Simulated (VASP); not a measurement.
# Co (P6_3/mmc) in VASP: single point with PBE

Aim: the single point of Co with PBE.

All numbers are computed with VASP 6.6.1; they aren't measurements. Logs are shortened: lines on timing, memory, paths and dates and some standing lists are left out, and cuts for length are marked.

## 1. The cell of the first run

It takes space group P6_3/mmc (No. 194, hexagonal). The conventional cell has a = 2.494 Å, b = 2.494 Å, c = 4.033 Å, α = 90.00°, β = 90.00°, γ = 120.00°. Co (site symmetry -6m2) has 12 Co at 2.48 to 2.49 Å within 3.3 Å.

## 2. Single point, PBE, collinear spin, ferromagnetic start

The input, INCAR:

```
SYSTEM = Co
PREC = Accurate
ENCUT = 520
EDIFF = 1E-6
ISMEAR = 0
SIGMA = 0.1
LREAL = .FALSE.
LASPH = .TRUE.
NELM = 150
ALGO = Normal
ISIF = 2
LWAVE = .FALSE.
LCHARG = .FALSE.
ISPIN = 2
MAGMOM = 1.81 1.81
LORBIT = 11
LMAXMIX = 4
GGA = PE
NBANDS = 20
```

The input, KPOINTS:

```
Automatic mesh
0
G
  21 21 10
  0 0 0
```

The input, POSCAR:

```
Co
1.0
    2.4936345621      0.0000000000      0.0000000000
   -1.2468172810      2.1595508786      0.0000000000
    0.0000000000      0.0000000000      4.0327637675
Co
2
Direct
    0.3333333333      0.6666666667      0.2500000000
    0.6666666667      0.3333333333      0.7500000000
```

Potentials or basis: VASP PAW PBE potentials, release 64 (Co).

Run with:

```sh
cat potpaw_PBE.64/Co/POTCAR > POTCAR
mpirun -np 1 vasp_std > vasp.out
```

OUTCAR:

```text
SYSTEM = Co
   PREC = Accurate
   ENCUT = 520
   EDIFF = 1E-6
   ISMEAR = 0
   LREAL = .FALSE.
   LASPH = .TRUE.
   NELM = 150
   ISIF = 2
   ISPIN = 2
   LORBIT = 11
   GGA = PE

 ion  position               nearest neighbor table
   1  0.333  0.667  0.250-   2 2.48   2 2.48   2 2.48   2 2.48   2 2.48   2 2.48
   2  0.667  0.333  0.750-   1 2.48   1 2.48   1 2.48   1 2.48   1 2.48   1 2.48

  LATTYP: Found a hexagonal cell.
 ALAT       =     2.4936345621
 C/A-ratio  =     1.6172232406

  Lattice vectors:

 A1 = (   2.4936345621,   0.0000000000,   0.0000000000)
 A2 = (  -1.2468172810,   2.1595508786,   0.0000000000)
 A3 = (   0.0000000000,   0.0000000000,   4.0327637675)

Analysis of symmetry for initial positions (statically):
=====================================================================
 Subroutine PRICEL returns:
 Original cell was already a primitive cell.

 Routine SETGRP: Setting up the symmetry group for a
 hexagonal supercell.

 Subroutine GETGRP returns: Found 24 space group operations
 (whereof 12 operations were pure point group operations)
 out of a pool of 24 trial point group operations.

The static configuration has the point symmetry D_3d.
 The point group associated with its full space group is D_6h.

Analysis of symmetry for dynamics (positions and initial velocities):
=====================================================================
 Subroutine PRICEL returns:
 Original cell was already a primitive cell.

 Routine SETGRP: Setting up the symmetry group for a
 hexagonal supercell.

 Subroutine GETGRP returns: Found 24 space group operations
 (whereof 12 operations were pure point group operations)
 out of a pool of 24 trial point group operations.

The dynamic configuration has the point symmetry D_3d.
 The point group associated with its full space group is D_6h.

Analysis of structural, dynamic, and magnetic symmetry:
=====================================================================
 Subroutine PRICEL returns:
 Original cell was already a primitive cell.

 Routine SETGRP: Setting up the symmetry group for a
 hexagonal supercell.

 Subroutine GETGRP returns: Found 24 space group operations
 (whereof 12 operations were pure point group operations)
 out of a pool of 24 trial point group operations.

The overall configuration has the point symmetry D_3d.
 The point group associated with its full space group is D_6h.

 Subroutine INISYM returns: Found 24 space group operations
 (whereof 12 operations are pure point group operations),
 and found     1 'primitive' translations

----------------------------------------------------------------------------------------

                                     Primitive cell

  volume of cell :      21.7170

  direct lattice vectors                    reciprocal lattice vectors
     2.493634562  0.000000000  0.000000000     0.401021070  0.231529623  0.000000000
    -1.246817281  2.159550879  0.000000000     0.000000000  0.463059245  0.000000000
     0.000000000  0.000000000  4.032763767     0.000000000  0.000000000  0.247968901

  length of vectors
     2.493634562  2.493634562  4.032763767     0.463059245  0.463059245  0.247968901

  position of ions in fractional coordinates (direct lattice)
     0.333333333  0.666666667  0.250000000
     0.666666667  0.333333333  0.750000000

  ion indices of the primitive-cell ions
   primitive index   ion index
                 1           1
                 2           2

----------------------------------------------------------------------------------------

 KPOINTS: Automatic mesh

Automatic generation of k-mesh.
 Grid dimensions read from file:
 generate k-points for:   21   21   10

 Generating k-lattice:

  Cartesian coordinates                     Fractional coordinates (reciprocal lattice)
     0.019096241  0.011025220  0.000000000     0.047619048  0.000000000  0.000000000
     0.000000000  0.022050440  0.000000000     0.000000000  0.047619048  0.000000000
     0.000000000  0.000000000  0.024796890     0.000000000  0.000000000  0.100000000

  Length of vectors
     0.022050440  0.022050440  0.024796890

  Shift w.r.t. Gamma in fractional coordinates (k-lattice)
     0.000000000  0.000000000  0.000000000

 Subroutine IBZKPT returns following result:
 ===========================================

 Found    288 irreducible k-points:

 Following reciprocal coordinates:
            Coordinates               Weight
  0.000000  0.000000  0.000000      1.000000
  0.047619  0.000000  0.000000      6.000000
  0.095238  0.000000  0.000000      6.000000
  0.142857  0.000000  0.000000      6.000000
  0.190476  0.000000  0.000000      6.000000
  0.238095  0.000000  0.000000      6.000000
[... 16 lines left out ...]
  0.142857  0.095238  0.000000     12.000000
  0.190476  0.095238  0.000000     12.000000
 [... further k-points ...]
   k-points           NKPTS =    288   k-points in BZ     NKDIM =    288   number of bands    NBANDS=     20
   number of dos      NEDOS =    301   number of ions     NIONS =      2
   total plane-waves  NPLWV =  12000
   dimension x,y,z NGX =    20 NGY =   20 NGZ =   30
   dimension x,y,z NGXF=    40 NGYF=   40 NGZF=   60
   ions per type =               2
   NGX,Y,Z   is equivalent  to a cutoff of  13.33, 13.33, 12.37 a.u.
   NGXF,Y,Z  is equivalent  to a cutoff of  26.67, 26.67, 24.73 a.u.
 SYSTEM =  Co
   PREC   = accura    normal or accurate (medium, high low for compatibility)
   ISTART =      0    job   : 0-new  1-cont  2-samecut
   ICHARG =      2    charge: 1-file 2-atom 10-const
   ISPIN  =      2    spin polarized calculation?
   LNONCOLLINEAR =      F non collinear calculations
   LSORBIT =      F    spin-orbit coupling
   LASPH  =      T    aspherical Exc in radial PAW
   ENCUT  =  520.0 eV  38.22 Ry    6.18 a.u.   4.64  4.64  7.50*2*pi/ulx,y,z
   NELM   =    150;   NELMIN=  2; NELMDL= -5     # of ELM steps
   EDIFF  = 0.1E-05   stopping-criterion for ELM
   LREAL  =      F    real-space projection
   EDIFFG = 0.1E-04   stopping-criterion for IOM
   NSW    =      0    number of steps for IOM
   IBRION =     -1    ionic relax: 0-MD 1-quasi-New 2-CG
   NFREE  =      0    steps in history (QN), initial steepest desc. (CG)
   ISIF   =      2    stress and relaxation
   ISYM   =      2    0-nonsym 1-usesym 2-fastsym
   POTIM  = 0.5000    time-step for ionic-motion
   TEBEG  =    0.0;   TEEND  =   0.0 temperature during run
   PSTRESS=    0.0 pullay stress
   NELECT =      18.0000    total number of electrons
   NUPDOWN=      -1.0000    fix difference up-down
   EMIN   =  10.00;   EMAX   =-10.00  energy-range for DOS
   EFERMI =   0.00;   METHOD = LEGACY
   ISMEAR =     0;   SIGMA  =   0.10  broadening in eV -4-tet -1-fermi 0-gaus
   EFERMI_NEDOS =   21; number of points for ismear=-14 and -15
   IALGO  =     38    algorithm
   IMIX   =      4    mixing-type and parameters
     AMIX     =   0.40;   BMIX     =  1.00
     AMIX_MAG =   1.60;   BMIX_MAG =  1.00
  volume/ion in A,a.u.               =      10.86        73.28
  Fermi-wavevector in a.u.,A,eV,Ry     =   1.537798  2.906017 32.175371  2.364823
  Thomas-Fermi vector in A             =   2.644256
   LORBIT       =     11    0 simple, 1 ext, 2 COOP (PROOUT), +10 PAW based schemes
   GGA     = PE    functional components
   LHFCALC =     F    Hartree Fock is set to
   AEXX    =    0.0000 exact exchange contribution
   IVDW    =     0    specifies the selected vdW correction
   LEPSILON=     F    determine dielectric tensor
   LRPA    =     F    only Hartree local field effects (RPA)
 spin polarized calculation
 Gauss-broadening in eV      SIGMA  =   0.10
  energy-cutoff  :      520.00
  volume of cell :       21.72
 maximum number of plane-waves:       606
 NGX is ok and might be reduce to    20
   NGX =  9   NGY =  9   NGZ = 15

 number of electron      17.9999997 magnetization       3.2056617

 Free energy of the ion-electron system (eV)
  ---------------------------------------------------
  ext. energy  EPLUGINS =         0.00000000
  ---------------------------------------------------
  free energy    TOTEN  =       -14.07429725 eV

  energy without entropy =      -14.06504904  energy(sigma->0) =      -14.06967314

 E-fermi :  10.2356     XC(G=0): -13.3993

 val. band max:       10.2322500577   @ k =   0.2381   0.0952   0.4000
 cond. band min:      10.2381564096   @ k =   0.2381   0.1905   0.0000
 fundamental gap:      0.0059063519
 Fermi energy:        10.2356130966

 spin component 1

 k-point     1 :       0.0000    0.0000    0.0000
  band No.  band energies     occupation
      1       1.3439      1.00000
      2       5.1212      1.00000
      3       7.6347      1.00000
      4       7.6559      1.00000
      5       7.6559      1.00000
      6       7.9666      1.00000
[... 12 lines left out ...]
     19      36.1213      0.00000
     20      36.1213      0.00000
[... 507 lines left out ...]
 k-point    24 :       0.1905    0.0952    0.0000
  band No.  band energies     occupation
      1       3.3949      1.00000
      2       6.0041      1.00000
      3       6.7602      1.00000
      4       6.8490      1.00000
      5       7.6811      1.00000
      6       7.7158      1.00000
[... 12 lines left out ...]
     19      35.2585      0.00000
     20      36.2911      0.00000

 [... further k-points ...]

 spin component 2

 k-point     1 :       0.0000    0.0000    0.0000
  band No.  band energies     occupation
      1       1.3334      1.00000
      2       6.0584      1.00000
      3       9.2601      1.00000
      4       9.2861      1.00000
      5       9.2861      1.00000
      6       9.6505      1.00000
[... 12 lines left out ...]
     19      36.4063      0.00000
     20      36.4063      0.00000
[... 507 lines left out ...]
 k-point    24 :       0.1905    0.0952    0.0000
  band No.  band energies     occupation
      1       3.4249      1.00000
      2       7.1401      1.00000
      3       7.8891      1.00000
      4       8.2444      1.00000
      5       9.2399      1.00000
      6       9.3579      1.00000
[... 12 lines left out ...]
     19      35.4662      0.00000
     20      36.7120      0.00000

 [... further k-points ...]

------------------------ aborting loop because EDIFF is reached ----------------------------------------

  FORCE on cell =-STRESS in cart. coord.  units (eV):
  Direction    XX          YY          ZZ          XY          YZ          ZX
  --------------------------------------------------------------------------------------
  -------------------------------------------------------------------------------------
  Total       -0.1014616     -0.1014616     -0.1203141     -0.0000000      0.0000000     -0.0000000
  in kB       -7.4853677     -7.4853677     -8.8762201     -0.0000000      0.0000000     -0.0000000
  external PRESSURE =      -7.9489852 kB  Pullay stress =       0.0000000 kB

 VOLUME and BASIS-vectors are now :
 -----------------------------------------------------------------------------
  energy-cutoff  :      520.00
  volume of cell :       21.72
      direct lattice vectors                 reciprocal lattice vectors
     2.493634562  0.000000000  0.000000000     0.401021070  0.231529623  0.000000000
    -1.246817281  2.159550879  0.000000000     0.000000000  0.463059245  0.000000000
     0.000000000  0.000000000  4.032763767     0.000000000  0.000000000  0.247968901

 POSITION                                       TOTAL-FORCE (eV/Angst)
 -----------------------------------------------------------------------------------
     -0.00000      1.43970      1.00819        -0.000000      0.000000      0.000000
      1.24682      0.71985      3.02457         0.000000     -0.000000      0.000000
 -----------------------------------------------------------------------------------
    total drift:                               -0.000000      0.000000     -0.000000

  FREE ENERGIE OF THE ION-ELECTRON SYSTEM (eV)
  ---------------------------------------------------
  free  energy   TOTEN  =       -14.0742972470 eV

  energy  without entropy=      -14.0650490394  energy(sigma->0) =      -14.06967314

 total charge

# of ion       s       p       d       tot
------------------------------------------
    1        0.488   0.521   7.262   8.271
    2        0.488   0.521   7.262   8.271
--------------------------------------------------
tot          0.976   1.042  14.524  16.542

 magnetization (x)

# of ion       s       p       d       tot
------------------------------------------
    1       -0.015  -0.055   1.694   1.624
    2       -0.015  -0.055   1.694   1.624
--------------------------------------------------
tot         -0.030  -0.110   3.388   3.247
```

Run time: 1.9 min. Hardware: 1 thread of AMD EPYC 9R45 (Zen 5), shared host; peak memory 0.25 GiB.

What came out:

```
Free energy                                           : -14.0743 eV
Pressure                                              : -0.8 GPa
Net moment                                            : 3.21 μB per cell
Site moments                                          : Co +1.62 μB
Valence electrons inside the program's atomic spheres : Co 8.27
```
